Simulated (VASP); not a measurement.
# Li (P6_3/mmc) in VASP: further runs

The runs below take Li through relaxation of cell and atoms, single point, with PBE.

Program: VASP 6.6.1. These are calculated values, not measurements. Logs are shortened: lines on timing, memory, paths and dates and some standing lists are left out, and cuts for length are marked.

### Step 1. The cell of the first run

Symmetry: P6_3/mmc, No. 194, hexagonal system. Conventional cell: a = 3.111 Å, b = 3.111 Å, c = 5.093 Å, α = 90.00°, β = 90.00°, γ = 120.00°. Within 4.1 Å of Li (site symmetry -6m2) lie 12 Li at 3.11 to 3.12 Å.

This isn't the form of Li at room conditions, which is bcc.

### Step 2. Relaxation of cell and atoms, PBE

The input, INCAR:

```
SYSTEM = Li
  ALGO = Normal
  EDIFF = 1E-7
  EDIFFG = -0.09
  ENCUT = 880
  GGA = PE
  GGA_COMPAT = .False.
  IBRION = 2
  ISIF = 3
  ISMEAR = 0
  ISYM = -1
  LASPH = .True.
  LCHARG = .False.
  LREAL = .False.
  LWAVE = .False.
  NELM = 120
  NELMIN = 4
  NSW = 50
  PREC = Accurate
  SIGMA = 0.1
```

The input, KPOINTS:

```
explicit points
9
Reciprocal
  0.16666667   0.16666667   0.25000000 2
  0.16666667   0.16666667   0.75000000 2
  0.16666667   0.50000000   0.25000000 2
  0.16666667   0.50000000   0.75000000 2
  0.16666667   0.83333333   0.25000000 2
  0.16666667   0.83333333   0.75000000 2
  0.50000000   0.16666667   0.25000000 2
  0.50000000   0.16666667   0.75000000 2
  0.50000000   0.50000000   0.25000000 2
```

The input, POSCAR:

```
Li
1.0
    3.1110021516      0.0000000000      0.0000000000
   -1.5555010758      2.6942068945      0.0000000000
    0.0000000000      0.0000000000      5.0930000000
Li
2
Direct
    0.3333333333      0.6666666667      0.2500000000
    0.6666666667      0.3333333333      0.7500000000
```

Potentials or basis: VASP PAW PBE potentials, release 64 (Li_sv).

The run is started by

```
$ cat potpaw_PBE.64/Li_sv/POTCAR > POTCAR
$ mpirun -np 1 vasp_std > vasp.out
```

OUTCAR:

```text
SYSTEM = Li
   EDIFF = 1E-7
   EDIFFG = -0.09
   ENCUT = 880
   GGA = PE
   IBRION = 2
   ISIF = 3
   ISMEAR = 0
   ISYM = -1
   LASPH = .True.
   LREAL = .False.
   NELM = 120
   NELMIN = 4
   NSW = 50
   PREC = Accurate

 ion  position               nearest neighbor table
   1  0.333  0.667  0.250-
   2  0.667  0.333  0.750-

IMPORTANT INFORMATION: All symmetrisations will be switched off!
NOSYMM: (Re-)initialisation of all symmetry stuff for point group C_1.

----------------------------------------------------------------------------------------

                                     Primitive cell

  volume of cell :      42.6879

  direct lattice vectors                    reciprocal lattice vectors
     3.111002152  0.000000000  0.000000000     0.321439829  0.185583372  0.000000000
    -1.555501076  2.694206895  0.000000000     0.000000000  0.371166744  0.000000000
     0.000000000  0.000000000  5.093000000     0.000000000  0.000000000  0.196347929

  length of vectors
     3.111002152  3.111002152  5.093000000     0.371166744  0.371166744  0.196347929

  position of ions in fractional coordinates (direct lattice)
     0.333333333  0.666666667  0.250000000
     0.666666667  0.333333333  0.750000000

  ion indices of the primitive-cell ions
   primitive index   ion index
                 1           1
                 2           2

----------------------------------------------------------------------------------------

 KPOINTS: explicit points

Read explicit list of k-points.

 Found      9 k-points:

 Following reciprocal coordinates:
            Coordinates               Weight
  0.166667  0.166667  0.250000      0.111111
  0.166667  0.166667  0.750000      0.111111
  0.166667  0.500000  0.250000      0.111111
  0.166667  0.500000  0.750000      0.111111
  0.166667  0.833333  0.250000      0.111111
  0.166667  0.833333  0.750000      0.111111
  0.500000  0.166667  0.250000      0.111111
  0.500000  0.166667  0.750000      0.111111
  0.500000  0.500000  0.250000      0.111111
   k-points           NKPTS =      9   k-points in BZ     NKDIM =      9   number of bands    NBANDS=      7
   number of dos      NEDOS =    301   number of ions     NIONS =      2
   total plane-waves  NPLWV =  45000
   dimension x,y,z NGX =    30 NGY =   30 NGZ =   50
   dimension x,y,z NGXF=    60 NGYF=   60 NGZF=  100
   ions per type =               2
   NGX,Y,Z   is equivalent  to a cutoff of  16.03, 16.03, 16.32 a.u.
   NGXF,Y,Z  is equivalent  to a cutoff of  32.06, 32.06, 32.64 a.u.
 SYSTEM =  Li
   PREC   = accura    normal or accurate (medium, high low for compatibility)
   ISTART =      0    job   : 0-new  1-cont  2-samecut
   ICHARG =      2    charge: 1-file 2-atom 10-const
   ISPIN  =      1    spin polarized calculation?
   LNONCOLLINEAR =      F non collinear calculations
   LSORBIT =      F    spin-orbit coupling
   LASPH  =      T    aspherical Exc in radial PAW
   ENCUT  =  880.0 eV  64.68 Ry    8.04 a.u.   7.52  7.52 12.32*2*pi/ulx,y,z
   NELM   =    120;   NELMIN=  4; NELMDL= -5     # of ELM steps
   EDIFF  = 0.1E-06   stopping-criterion for ELM
   LREAL  =      F    real-space projection
   EDIFFG = -.9E-01   stopping-criterion for IOM
   NSW    =     50    number of steps for IOM
   IBRION =      2    ionic relax: 0-MD 1-quasi-New 2-CG
   NFREE  =      1    steps in history (QN), initial steepest desc. (CG)
   ISIF   =      3    stress and relaxation
   ISYM   =     -1    0-nonsym 1-usesym 2-fastsym
   POTIM  = 0.5000    time-step for ionic-motion
   TEBEG  =    0.0;   TEEND  =   0.0 temperature during run
   PSTRESS=    0.0 pullay stress
   NELECT =       6.0000    total number of electrons
   NUPDOWN=      -1.0000    fix difference up-down
   EMIN   =  10.00;   EMAX   =-10.00  energy-range for DOS
   EFERMI =   0.00;   METHOD = LEGACY
   ISMEAR =     0;   SIGMA  =   0.10  broadening in eV -4-tet -1-fermi 0-gaus
   EFERMI_NEDOS =   21; number of points for ismear=-14 and -15
   IALGO  =     38    algorithm
   IMIX   =      4    mixing-type and parameters
     AMIX     =   0.40;   BMIX     =  1.00
     AMIX_MAG =   1.60;   BMIX_MAG =  1.00
  volume/ion in A,a.u.               =      21.34       144.04
  Fermi-wavevector in a.u.,A,eV,Ry     =   0.851184  1.608505  9.857621  0.724515
  Thomas-Fermi vector in A             =   1.967278
   LORBIT       =      0    0 simple, 1 ext, 2 COOP (PROOUT), +10 PAW based schemes
   GGA     = PE    functional components
   LHFCALC =     F    Hartree Fock is set to
   AEXX    =    0.0000 exact exchange contribution
   IVDW    =     0    specifies the selected vdW correction
   LEPSILON=     F    determine dielectric tensor
   LRPA    =     F    only Hartree local field effects (RPA)
 conjugate gradient relaxation of ions
 non-spin polarized calculation
 Gauss-broadening in eV      SIGMA  =   0.10
  energy-cutoff  :      880.00
  volume of cell :       42.69
 maximum number of plane-waves:      2548
   NGX = 15   NGY = 15   NGZ = 25

 number of electron       5.9999994 magnetization

 Free energy of the ion-electron system (eV)
  ---------------------------------------------------
  ext. energy  EPLUGINS =         0.00000000
  ---------------------------------------------------
  free energy    TOTEN  =        -3.61208618 eV

  energy without entropy =       -3.59211255  energy(sigma->0) =       -3.60209937

 E-fermi :   0.3173     XC(G=0):  -6.9191

 val. band max:        0.2696562782   @ k =   0.1667   0.5000   0.2500
 cond. band min:       0.6476790393   @ k =   0.5000   0.5000   0.2500
 fundamental gap:      0.3780227611
 Fermi energy:         0.3173496828

 k-point     1 :       0.1667    0.1667    0.2500
  band No.  band energies     occupation
      1     -46.1215      2.00000
      2     -46.1147      2.00000
      3      -1.4352      2.00000
      4       0.7673      0.00000
      5       5.5602      0.00000
      6       7.1860      0.00000
      7       8.2170      0.00000
[... 71 lines left out ...]
 k-point     9 :       0.5000    0.5000    0.2500
  band No.  band energies     occupation
      1     -46.1161      2.00000
      2     -46.1128      2.00000
      3       0.6477      0.00000
      4       1.4512      0.00000
      5       4.3591      0.00000
      6       4.4511      0.00000
      7       8.8376      0.00000

------------------------ aborting loop because EDIFF is reached ----------------------------------------

  FORCE on cell =-STRESS in cart. coord.  units (eV):
  Direction    XX          YY          ZZ          XY          YZ          ZX
  --------------------------------------------------------------------------------------
  -------------------------------------------------------------------------------------
  Total       -0.1370101     -0.1235162     -0.0231878      0.0116727     -0.0000064      0.0000060
  in kB       -5.1423096     -4.6358539     -0.8702938      0.4381023     -0.0002415      0.0002243
  external PRESSURE =      -3.5494858 kB  Pullay stress =       0.0000000 kB

 VOLUME and BASIS-vectors are now :
 -----------------------------------------------------------------------------
  energy-cutoff  :      880.00
  volume of cell :       42.69
      direct lattice vectors                 reciprocal lattice vectors
     3.111002152  0.000000000  0.000000000     0.321439829  0.185583372  0.000000000
    -1.555501076  2.694206895  0.000000000     0.000000000  0.371166744  0.000000000
     0.000000000  0.000000000  5.093000000     0.000000000  0.000000000  0.196347929

 POSITION                                       TOTAL-FORCE (eV/Angst)
 -----------------------------------------------------------------------------------
     -0.00000      1.79614      1.27325         0.026863     -0.015505      0.000038
      1.55550      0.89807      3.81975        -0.026863      0.015505     -0.000038
 -----------------------------------------------------------------------------------
    total drift:                               -0.000073      0.000051      0.000014

  FREE ENERGIE OF THE ION-ELECTRON SYSTEM (eV)
  ---------------------------------------------------
  free  energy   TOTEN  =        -3.6120861849 eV

  energy  without entropy=       -3.5921125463  energy(sigma->0) =       -3.60209937

 reached required accuracy - stopping structural energy minimisation
```

Wall time 3 s (1 thread of Intel Xeon 6975P-C (Granite Rapids), shared host); peak memory 0.17 GiB.

What came out:

```yaml
Free_energy: -3.6121 eV
Pressure_after_relaxing: -0.4 GPa
Largest_force_after_relaxing: 0.031 eV/Å
Band_gap_on_the_k_mesh: zero (bands 3 and 4 overlap by 0.79 eV)
```

Forces in eV/Å, atoms in the order of the input:
```
Li   0.027 -0.016  0.000
Li  -0.027  0.016  0.000
```

Stress tensor (GPa, compression positive):
```
-0.51  0.04  0.00
 0.04 -0.46  0.00
 0.00  0.00 -0.09
```

Final structure:
```xyz
2
Lattice="3.1110 0.0000 0.0000 -1.5555 2.6942 0.0000 0.0000 0.0000 5.0930" Properties=species:S:1:pos:R:3 pbc="T T T"
Li    0.0000    1.7961    1.2732
Li    1.5555    0.8981    3.8197
```

Caveat: the relaxation stopped at its first step, so nothing moved.

### Step 3. Single point, PBE

The input, INCAR:

```
SYSTEM = Li
  ALGO = Normal
  EDIFF = 1E-6
  ENCUT = 880
  GGA = PE
  GGA_COMPAT = .False.
  ISIF = 2
  ISMEAR = 0
  ISYM = -1
  LASPH = .True.
  LCHARG = .False.
  LREAL = .False.
  LWAVE = .False.
  NBANDS = 10
  NELM = 120
  PREC = Accurate
  SIGMA = 0.0051
```

The input, KPOINTS:

```
explicit points
72
Reciprocal
  0.08333333   0.08333333   0.12500000 2
  0.08333333   0.08333333   0.37500000 2
  0.08333333   0.08333333   0.62500000 2
  0.08333333   0.08333333   0.87500000 2
  0.08333333   0.25000000   0.12500000 2
  0.08333333   0.25000000   0.37500000 2
  0.08333333   0.25000000   0.62500000 2
  0.08333333   0.25000000   0.87500000 2
  0.08333333   0.41666667   0.12500000 2
  0.08333333   0.41666667   0.37500000 2
  0.08333333   0.41666667   0.62500000 2
  0.08333333   0.41666667   0.87500000 2
  0.08333333   0.58333333   0.12500000 2
  0.08333333   0.58333333   0.37500000 2
  0.08333333   0.58333333   0.62500000 2
  0.08333333   0.58333333   0.87500000 2
  0.08333333   0.75000000   0.12500000 2
  0.08333333   0.75000000   0.37500000 2
  0.08333333   0.75000000   0.62500000 2
  0.08333333   0.75000000   0.87500000 2
  0.08333333   0.91666667   0.12500000 2
  0.08333333   0.91666667   0.37500000 2
  0.08333333   0.91666667   0.62500000 2
  0.08333333   0.91666667   0.87500000 2
  0.25000000   0.08333333   0.12500000 2
  0.25000000   0.08333333   0.37500000 2
  0.25000000   0.08333333   0.62500000 2
  0.25000000   0.08333333   0.87500000 2
  0.25000000   0.25000000   0.12500000 2
  0.25000000   0.25000000   0.37500000 2
  0.25000000   0.25000000   0.62500000 2
  0.25000000   0.25000000   0.87500000 2
  0.25000000   0.41666667   0.12500000 2
  0.25000000   0.41666667   0.37500000 2
  0.25000000   0.41666667   0.62500000 2
  0.25000000   0.41666667   0.87500000 2
  0.25000000   0.58333333   0.12500000 2
  0.25000000   0.58333333   0.37500000 2
  0.25000000   0.58333333   0.62500000 2
  0.25000000   0.58333333   0.87500000 2
  0.25000000   0.75000000   0.12500000 2
  0.25000000   0.75000000   0.37500000 2
  0.25000000   0.75000000   0.62500000 2
  0.25000000   0.75000000   0.87500000 2
  0.25000000   0.91666667   0.12500000 2
  0.25000000   0.91666667   0.37500000 2
  0.25000000   0.91666667   0.62500000 2
  0.25000000   0.91666667   0.87500000 2
  0.41666667   0.08333333   0.12500000 2
  0.41666667   0.08333333   0.37500000 2
  0.41666667   0.08333333   0.62500000 2
  0.41666667   0.08333333   0.87500000 2
  0.41666667   0.25000000   0.12500000 2
  0.41666667   0.25000000   0.37500000 2
  0.41666667   0.25000000   0.62500000 2
  0.41666667   0.25000000   0.87500000 2
  0.41666667   0.41666667   0.12500000 2
  0.41666667   0.41666667   0.37500000 2
  0.41666667   0.41666667   0.62500000 2
  0.41666667   0.41666667   0.87500000 2
  0.41666667   0.58333333   0.12500000 2
  0.41666667   0.58333333   0.37500000 2
  0.41666667   0.58333333   0.62500000 2
  0.41666667   0.58333333   0.87500000 2
  0.41666667   0.75000000   0.12500000 2
  0.41666667   0.75000000   0.37500000 2
  0.41666667   0.75000000   0.62500000 2
  0.41666667   0.75000000   0.87500000 2
  0.41666667   0.91666667   0.12500000 2
  0.41666667   0.91666667   0.37500000 2
  0.41666667   0.91666667   0.62500000 2
  0.41666667   0.91666667   0.87500000 2
```

POSCAR is that of step 2.

Potentials or basis: VASP PAW PBE potentials, release 64 (Li_sv).

The run is started by

```
$ cat potpaw_PBE.64/Li_sv/POTCAR > POTCAR
$ mpirun -np 1 vasp_std > vasp.out
```

OUTCAR:

```text
SYSTEM = Li
   EDIFF = 1E-6
   ENCUT = 880
   GGA = PE
   ISIF = 2
   ISMEAR = 0
   ISYM = -1
   LASPH = .True.
   LREAL = .False.
   NELM = 120
   PREC = Accurate

 ion  position               nearest neighbor table
   1  0.333  0.667  0.250-
   2  0.667  0.333  0.750-

IMPORTANT INFORMATION: All symmetrisations will be switched off!
NOSYMM: (Re-)initialisation of all symmetry stuff for point group C_1.

----------------------------------------------------------------------------------------

                                     Primitive cell

  volume of cell :      42.6879

  direct lattice vectors                    reciprocal lattice vectors
     3.111002152  0.000000000  0.000000000     0.321439829  0.185583372  0.000000000
    -1.555501076  2.694206895  0.000000000     0.000000000  0.371166744  0.000000000
     0.000000000  0.000000000  5.093000000     0.000000000  0.000000000  0.196347929

  length of vectors
     3.111002152  3.111002152  5.093000000     0.371166744  0.371166744  0.196347929

[... 119 lines left out ...]
  band No.  band energies     occupation
      1     -46.1251      2.00000
      2     -46.1129      2.00000
      3      -2.6262      2.00000
      4       0.4825      2.00000
      5       3.9174      0.00000
      6      10.2957      0.00000
      7      10.6128      0.00000
      8      13.4062      0.00000
      9      13.5663      0.00000
     10      13.7891      0.00000
[... 287 lines left out ...]
 k-point    24 :       0.0833    0.9167    0.8750
  band No.  band energies     occupation
      1     -46.1267      2.00000
      2     -46.1137      2.00000
      3      -2.8442      2.00000
      4       0.2243      2.00000
      5       3.8083      0.00000
      6      11.4742      0.00000
      7      11.8680      0.00000
      8      13.3887      0.00000
      9      13.9762      0.00000
     10      14.1747      0.00000

 [... further k-points ...]

------------------------ aborting loop because EDIFF is reached ----------------------------------------

  FORCE on cell =-STRESS in cart. coord.  units (eV):
  Direction    XX          YY          ZZ          XY          YZ          ZX
  --------------------------------------------------------------------------------------
  -------------------------------------------------------------------------------------
  Total       -0.3423412     -0.2267798     -0.0533022      0.1000821     -0.0000024     -0.0000011
  in kB      -12.8488666     -8.5115772     -2.0005554      3.7563153     -0.0000910     -0.0000412
  external PRESSURE =      -7.7869997 kB  Pullay stress =       0.0000000 kB

 VOLUME and BASIS-vectors are now :
 -----------------------------------------------------------------------------
  energy-cutoff  :      880.00
  volume of cell :       42.69
      direct lattice vectors                 reciprocal lattice vectors
     3.111002152  0.000000000  0.000000000     0.321439829  0.185583372  0.000000000
    -1.555501076  2.694206895  0.000000000     0.000000000  0.371166744  0.000000000
     0.000000000  0.000000000  5.093000000     0.000000000  0.000000000  0.196347929

 POSITION                                       TOTAL-FORCE (eV/Angst)
 -----------------------------------------------------------------------------------
     -0.00000      1.79614      1.27325         0.011520     -0.006651      0.000002
      1.55550      0.89807      3.81975        -0.011520      0.006651     -0.000002
 -----------------------------------------------------------------------------------
    total drift:                               -0.000000     -0.000002      0.000000

  FREE ENERGIE OF THE ION-ELECTRON SYSTEM (eV)
  ---------------------------------------------------
  free  energy   TOTEN  =        -3.8250213819 eV

  energy  without entropy=       -3.8250213818  energy(sigma->0) =       -3.82502138
```

OSZICAR:

```text
N       E                     dE             d eps       ncg     rms          rms(c)
DAV:   1     0.205569672129E+02    0.20557E+02   -0.38821E+03  1440   0.776E+02
DAV:   2    -0.699684305022E+00   -0.21257E+02   -0.20595E+02  1756   0.140E+02
DAV:   3    -0.376001116588E+01   -0.30603E+01   -0.30348E+01  2492   0.359E+01
DAV:   4    -0.382779882660E+01   -0.67788E-01   -0.67700E-01  1864   0.601E+00
DAV:   5    -0.382858286104E+01   -0.78403E-03   -0.78399E-03  1980   0.652E-01    0.398E-01
DAV:   6    -0.382624347483E+01    0.23394E-02   -0.59227E-04  2590   0.127E-01    0.226E-01
DAV:   7    -0.382502175837E+01    0.12217E-02   -0.12340E-03  2764   0.170E-01    0.335E-02
DAV:   8    -0.382502131369E+01    0.44468E-06   -0.21570E-05  1662   0.474E-02    0.117E-03
DAV:   9    -0.382502138195E+01   -0.68261E-07   -0.10700E-06  2216   0.876E-03
   1 F= -.38250214E+01 E0= -.38250214E+01  d E =-.108431E-09
```

stdout:

```text
POSCAR found type information on POSCAR Li
 POSCAR found :  1 types and       2 ions
 scaLAPACK will be used
 LDA part: xc-table for (Slater+PW92), standard interpolation
 POSCAR, INCAR and KPOINTS ok, starting setup
 FFT: planning ... GRIDC
 FFT: planning ... GRID_SOFT
 FFT: planning ... GRID
 WAVECAR not read
 entering main loop
```

It took 17 s on 1 thread of Intel Xeon 6975P-C (Granite Rapids), shared host; peak memory 0.21 GiB.

Results:

| Item | Value |
| --- | --- |
| Free energy | -3.8250 eV |
| Pressure | -0.8 GPa |
| Largest force | 0.013 eV/Å |
| Band gap on the k mesh | zero (bands 3 and 4 overlap by 2.72 eV) |

Forces in eV/Å, atoms in the order of the input:
```
Li   0.012 -0.007  0.000
Li  -0.012  0.007  0.000
```

### Step 4. Single point, PBE

The input, INCAR:

```
SYSTEM = Li
PREC = Accurate
ENCUT = 880
EDIFF = 1E-6
ISMEAR = 0
SIGMA = 0.1
LREAL = .False.
LASPH = .True.
NELM = 120
ALGO = Normal
ISIF = 2
LWAVE = .False.
LCHARG = .True.
GGA = PE
LELF = .True.
LVHAR = .True.
ISYM = -1
NBANDS = 10
GGA_COMPAT = .False.
```

The input, KPOINTS:

```
explicit points
486
Reciprocal
  0.05000000   0.03111111   0.03833333 1
  0.05000000   0.03111111   0.20500000 1
  0.05000000   0.03111111   0.37166667 1
  0.05000000   0.03111111   0.53833333 1
  0.05000000   0.03111111   0.70500000 1
  0.05000000   0.03111111   0.87166667 1
[... 478 lines left out ...]
  0.93888889   0.92000000   0.70500000 1
  0.93888889   0.92000000   0.87166667 1
```

POSCAR is that of step 3.

The run is started by

```
$ cat potpaw_PBE.64/Li_sv/POTCAR > POTCAR
$ mpirun -np 1 vasp_std > vasp.out
```

It took 1.8 min on 1 thread of Intel Xeon 6975P-C (Granite Rapids), shared host; peak memory 0.44 GiB.

The run converged. Its results:

```yaml
Free_energy: -3.8094 eV
Pressure: -0.7 GPa
Band_gap_on_the_k_mesh: zero (bands 3 and 4 overlap by 3.91 eV)
```

Stress tensor (GPa, compression positive):
```
-0.47 -0.01  0.01
-0.01 -0.63  0.00
 0.01  0.00 -0.96
```

Levels at points of the mesh, in eV from the Fermi level:
```csv
k point,band 1,band 2,band 3,band 4,band 5,band 6,band 7
"(0.05, 0.03, 0.04)",-46.58,-46.57,-3.40,0.08,2.84,11.30,11.41
```

### Step 5. Overview

```csv
task,cell,k mesh,smearing,gap on the mesh (eV),pressure (GPa),largest force (eV/Å)
relaxation of cell and atoms,relaxed,"3 × 3 × 2, shifted",gaussian 0.1 eV,none,-0.4,0.03
single point,as given,"6 × 6 × 4, shifted",gaussian 0.0051 eV,none,-0.8,0.01
single point,as given,"9 × 9 × 6, shifted",gaussian 0.1 eV,none,-0.7,-
```

Alike in all rows: level PBE; potentials or basis VASP PAW PBE potentials, release 64 (Li_sv); no spin polarisation; cutoff (eV) 880.

Caveats: the relaxation stopped at its first step, so nothing moved (at least some runs).

Total energies depend on the potentials used, so only differences within one code and one set of settings carry meaning.

The gap in the log of VASP goes by the Fermi energy; the results here count the filled bands.